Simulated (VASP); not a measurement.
B6C:

```
B C
1.0
     3.64680    0.00000    0.00000
     0.00000    3.64680    0.00000
     0.00000    0.00000    5.44085
B C
6 1
Direct
  0.00000 0.50000 0.11893
  0.50000 0.00000 0.11893
  0.00000 0.50000 0.88107
  0.50000 0.00000 0.88107
  0.00000 0.00000 0.12405
  0.00000 0.00000 0.87595
  0.50000 0.50000 0.50000
```

The cell was generated, and may not be a known phase.

| Property | Result |
| --- | --- |
| Program | VASP 6.6.1 |
| Task | relaxation of cell and atoms |
| Functional | PBE |
| Potentials or basis | VASP PAW PBE potentials, release 64 (B, C) |
| Cutoff | 600 eV |
| k mesh | 5 × 5 × 3 |
| Occupations | gaussian, width 0.2 eV |
| Spin | no spin polarisation |

At the start: pressure 32.7 GPa; volume 10.34 Å³/atom.

**Question.** Where does the relaxation end?

**Answer.** Over 24 steps the energy falls by 2626.2 meV/atom and the volume is 6.94 Å³/atom (-32.8 %); space group P4/mmm (No. 123, to 0.1 Å) before and after.

The path:
| step | energy change (eV) | largest force (eV/Å) | pressure (GPa) | volume (Å³) |
| --- | --- | --- | --- | --- |
| 1 | 0.0000 | 17.3261 | 32.69 | 72.36 |
| 2 | -9.1395 | 1.2247 | -27.04 | 92.87 |
| 3 | -9.1979 | 1.2233 | -26.91 | 93.27 |
| 4 | -12.6011 | 2.6477 | 6.65 | 66.80 |
| 5 | -12.6421 | 2.3342 | 1.65 | 68.50 |
| 6 | -14.1976 | 2.6549 | 1.19 | 63.77 |
| 7 | -15.3755 | 4.2825 | 16.29 | 50.74 |
| 8 | -15.6791 | 2.8596 | 2.08 | 58.01 |
| 9 | -16.2057 | 2.1116 | 4.09 | 54.31 |
| 10 | -17.0327 | 1.6421 | -13.60 | 54.80 |
| 11 | -16.7477 | 4.5579 | -19.44 | 55.20 |
| 12 | -17.1554 | 1.7940 | -16.53 | 54.92 |
| 13 | -17.2070 | 1.9231 | -19.37 | 55.04 |
| 14 | -17.4379 | 2.6586 | -14.94 | 53.10 |
| 15 | -17.4388 | 2.4694 | -15.30 | 53.22 |
| 16 | -17.8840 | 1.5886 | -10.04 | 51.31 |
| 17 | -18.2089 | 0.7721 | 2.54 | 48.43 |
| 18 | -18.2124 | 0.8802 | 4.36 | 48.09 |
| 19 | -18.2969 | 0.6930 | 3.22 | 48.15 |
| 20 | -18.3671 | 0.3702 | 1.56 | 48.32 |
| 21 | -18.3729 | 0.3527 | 1.75 | 48.28 |
| 22 | -18.3813 | 0.1030 | -0.14 | 48.57 |
| 23 | -18.3813 | 0.1271 | -0.23 | 48.58 |
| 24 | -18.3836 | 0.0250 | -0.31 | 48.60 |

Final structure:
```xyz
7
Lattice="2.9126 0.0000 0.0000 0.0000 2.9126 0.0000 0.0000 0.0000 5.7293" Properties=species:S:1:pos:R:3 pbc="T T T"
B     0.0000    1.4563    1.7431
B     1.4563    0.0000    1.7431
B     0.0000    1.4563    3.9862
B     1.4563    0.0000    3.9862
B     0.0000    0.0000    0.8513
B     0.0000    0.0000    4.8780
C     1.4563    1.4563    2.8647
```

Caveat: the k points lie up to 0.43 Å⁻¹ apart in the final cell, too coarse for converged energies and pressures of a metal; the volume moved by over 15 % at a fixed basis, so the end points are rough.

Cost: the PBE cell relaxation behind this (7 atoms in its input) took 5 min of wall time on one MPI rank of Intel Xeon (Emerald Rapids). Launch command: `mpirun -np 1 vasp_std > vasp.out`. The host was shared with other jobs, which can slow a run.
